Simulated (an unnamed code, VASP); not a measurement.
One calculation of La3N, two programs

```
La N
1.0
     5.02317    0.00000    0.00000
    -2.51158    4.35019    0.00000
     0.00000    0.00000    4.73869
La N
3 1
Direct
  0.33333 0.66667 0.50000
  0.66667 0.33333 0.50000
  0.00000 0.00000 0.00000
  0.00000 0.00000 0.50000
```

Alike in both runs: task relaxation of cell and atoms; functional PBE; k mesh 6 × 6 × 4; occupations gaussian, width 0.1 eV; no spin polarisation.

|  | VASP | unnamed code |
| --- | --- | --- |
| version | VASP 6.6.1 | unnamed code |
| potentials or method | VASP PAW PBE potentials, release 64 (La, N) | scalar-relativistic, plane waves, PAW |
| plane-wave cutoff (eV) | 600 | 420 |
| valence electrons in the cell | 38 | 38 |

|  | VASP | unnamed code | unnamed code less VASP |
| --- | --- | --- | --- |
| gap on the k mesh at the Fermi level, each at its own relaxed structure (eV) | none | none | - |
| relaxed volume (Å³/atom) | 27.63 | 27.77 | +0.138 |
| relaxed length of the cell vector where the two differ most in proportion (Å) | 5.103 | 5.114 | +0.0113 |

A gap of «none» marks a metal or a gap that the smearing closes.

Neither program's run includes spin-orbit coupling.

How long it took:

|  | VASP | unnamed code |
| --- | --- | --- |
| wall time | not given | 13 s |
| run on | 1 core | 1 thread |
| processor | Intel Xeon 8259CL | Arm Neoverse V2 |
| launch command | `mpirun -np 1 vasp_std > vasp.out` | `dft run input.yaml --threads 1 --pin off --max-ram 2560MiB --backend cpu --events-out ev --progress --plain --runs-dir out` |

Each time is that of a single run on a shared host, so it is rough. The unnamed code's time covers its whole relaxation, of 4 steps. The unnamed code was a development build. These times show the scale of the cost.
